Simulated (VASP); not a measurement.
Crystal: HfZnN.

```
Hf Zn N
1.0
     3.81692    0.00000    0.00000
    -1.90846    3.30555    0.00000
     0.00000    0.00000    8.26841
Hf Zn N
2 2 2
Direct
  0.33333 0.66667 0.25000
  0.66667 0.33333 0.75000
  0.00000 0.00000 0.00000
  0.00000 0.00000 0.50000
  0.33333 0.66667 0.75000
  0.66667 0.33333 0.25000
```

The cell was built from a structure type or drawn by symmetry, and may not be a known phase.

```yaml
Program: VASP 6.6.1
Task: relaxation of cell and atoms
Functional: PBE
Potentials_or_basis: VASP PAW PBE potentials, release 64 (Hf_pv, Zn, N)
Cutoff: 600 eV
k_mesh: 6 × 6 × 2
Occupations: gaussian, width 0.1 eV
Spin: no spin polarisation
```

At the start: pressure -11.1 GPa; volume 17.39 Å³/atom.

Problem. Where does the relaxation end?

Solution. Over 9 steps the energy falls by 310.9 meV/atom and the volume is 18.06 Å³/atom (+3.8 %); space group P6_3/mmc (No. 194, to 0.1 Å) before and after.

Step by step:
```csv
step,energy change (eV),largest force (eV/Å),pressure (GPa),volume (Å³)
1,0.0000,0.0000,-11.09,104.32
2,-0.6036,0.0000,23.47,86.60
3,-1.0127,0.0000,6.89,92.79
4,-1.5798,0.0000,6.81,97.12
5,-1.6901,0.0000,8.58,100.97
6,-1.7020,0.0000,-6.26,117.19
7,-1.8632,0.0000,0.06,108.85
8,-1.8632,0.0000,0.21,108.69
9,-1.8654,0.0000,0.08,108.34
```

Final structure:
```
CELL_PARAMETERS angstrom
3.52199 0.00000 0.00000
-1.76100 3.05013 0.00000
0.00000 0.00000 10.08486
ATOMIC_POSITIONS crystal
Hf 0.33333 0.66667 0.25000
Hf 0.66667 0.33333 0.75000
Zn 0.00000 0.00000 0.00000
Zn 0.00000 0.00000 0.50000
N 0.33333 0.66667 0.75000
N 0.66667 0.33333 0.25000
```

Caveat: the k points lie up to 0.34 Å⁻¹ apart in the final cell, too coarse for converged energies and pressures of a metal; a cell axis changed by over 15 % at a fixed basis, so the end point is rough.

Timing: the PBE cell relaxation behind this (6 atoms in its input) took 4.7 min of wall time on one MPI rank of AMD EPYC 9R45 (Zen 5). Launch command: `mpirun -np 1 vasp_std > vasp.out`. The host was shared with other jobs.
